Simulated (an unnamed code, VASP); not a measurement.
# CuWO2 in VASP and in the unnamed code

File POSCAR:

```
CuWO2
1.0
    3.6563042300      0.0000000000      0.0000000000
    0.0000000000      7.3126084500      0.0000000000
    0.0000000000      0.0000000000      3.0126741800
W Cu O
2 2 4
Direct
    0.5000000000      0.2500000000      0.5000000000
    0.5000000000      0.7500000000      0.5000000000
    0.0000000000      0.0000000000      0.0000000000
    0.0000000000      0.5000000000      0.0000000000
    0.0000000000      0.2500000000      0.0000000000
    0.0000000000      0.7500000000      0.0000000000
    0.5000000000      0.0000000000      0.0000000000
    0.5000000000      0.5000000000      0.0000000000
```

Contents of INCAR.step1:

```
  PREC = Accurate
  ENCUT = 610
  EDIFF = 1E-6
  ISMEAR = -5
  SIGMA = 0.1
  LREAL = False
  LASPH = True
  NELM = 200
  ALGO = Normal
  ISIF = 2
  LWAVE = False
  LCHARG = True
  ISPIN = 2
  MAGMOM = 1 -1 1 -1 0 0 0 0
  LMAXMIX = 4
  LDAU = True
  LDAUTYPE = 2
  LDAUL = -1 2 -1
  LDAUU = 0 6.66 0
  LDAUJ = 0 0 0
  LDAUPRINT = 1
  GGA = PE
  NBANDS = 59
  GGA_COMPAT = False
  NEDOS = 2001
  LORBIT = 11
```

The input KPOINTS.step1:

```
regular mesh
0
Gamma
  5 3 6
```

Contents of INCAR.step2:

```
  PREC = Accurate
  ENCUT = 610
  EDIFF = 1E-6
  ISMEAR = -5
  SIGMA = 0.1
  LREAL = False
  LASPH = True
  NELM = 200
  ALGO = Normal
  ISIF = 2
  LWAVE = False
  LCHARG = False
  ISPIN = 2
  MAGMOM = 1 -1 1 -1 0 0 0 0
  LORBIT = 11
  LMAXMIX = 4
  LDAU = True
  LDAUTYPE = 2
  LDAUL = -1 2 -1
  LDAUU = 0 6.66 0
  LDAUJ = 0 0 0
  LDAUPRINT = 1
  GGA = PE
  NBANDS = 59
  NEDOS = 1001
  ICHARG = 11
  GGA_COMPAT = False
```

The input KPOINTS.step2:

```
regular mesh
0
Gamma
  8 5 9
```

Input for the unnamed code:

```yaml
crystal:
  lattice:
    - [3.65630423, 0.0, 0.0]
    - [0.0, 7.31260845, 0.0]
    - [0.0, 0.0, 3.01267418]
  atoms:
    - { symbol: W, position: [0.5, 0.25, 0.5], spin: 1.0 }
    - { symbol: W, position: [0.5, 0.75, 0.5], spin: -1.0 }
    - { symbol: Cu, position: [0.0, 0.0, 0.0], spin: 1.0 }
    - { symbol: Cu, position: [0.0, 0.5, 0.0], spin: -1.0 }
    - { symbol: O, position: [0.0, 0.25, 0.0] }
    - { symbol: O, position: [0.0, 0.75, 0.0] }
    - { symbol: O, position: [0.5, 0.0, 0.0] }
    - { symbol: O, position: [0.5, 0.5, 0.0] }
kpoints:
  mp_grid: { grid: [5, 3, 6], shift: [0, 0, 0] }
magnetization:
  spin_polarized: true
scf:
  occupations: { method: tetrahedron }
  lower_state_search: "off"
  max_iter: 200
hamiltonian:
  pseudopotentials: { kind: paw }
  xc: pbe
  hubbard:
    projectors: all-electron-ortho-atomic
    sites: [{ species: Cu, l: d, u_eff: 6.66 }]
basis:
  ecutwfc: 420
  fft_grid_basis: typed
output:
  forces: true
  stress: true
  eigenvalues: true
  bader: true
  populations: true
  elf: true
  write_potential: true
  volumetric_format: npy
  dos:
    e_range: [-12, 8]
    de: 0.05
    projected: { site_lists: { Cu: [Cu], O: [O], W: [W] } }
checkpoint:
  read: saved_state
```

Alike in both runs: task density of states; functional PBE; k mesh 5 × 3 × 6; occupations tetrahedron; collinear spin; Hubbard terms Cu d U = 6.66 eV.

|  | VASP | unnamed code |
| --- | --- | --- |
| version | VASP 6.6.1 | unnamed code |
| potentials or method | VASP PAW PBE potentials, release 64 (W_sv, Cu_sv_GW, O), cutoff 610 eV | PAW plane waves |
| valence electrons in the cell | 90 | 90 |

|  | VASP | unnamed code | unnamed code less VASP |
| --- | --- | --- | --- |
| net moment per atom (μB) | 0.00 | 0.00 | 0.000 |
| size of the moment on the site where the two differ most (μB) | 1.00 | 0.84 | -0.169 |

Site moments also hang on the region over which each program counts them. The programs project onto different local orbitals, so the same U acts differently, and such runs can settle in different states. The unnamed code's warnings: band table not solved further, filled band counts differ across k points, product built on unsolved table, stability check not made, tetrahedron derivatives may miss energy slope.

Neither program's run includes spin-orbit coupling.
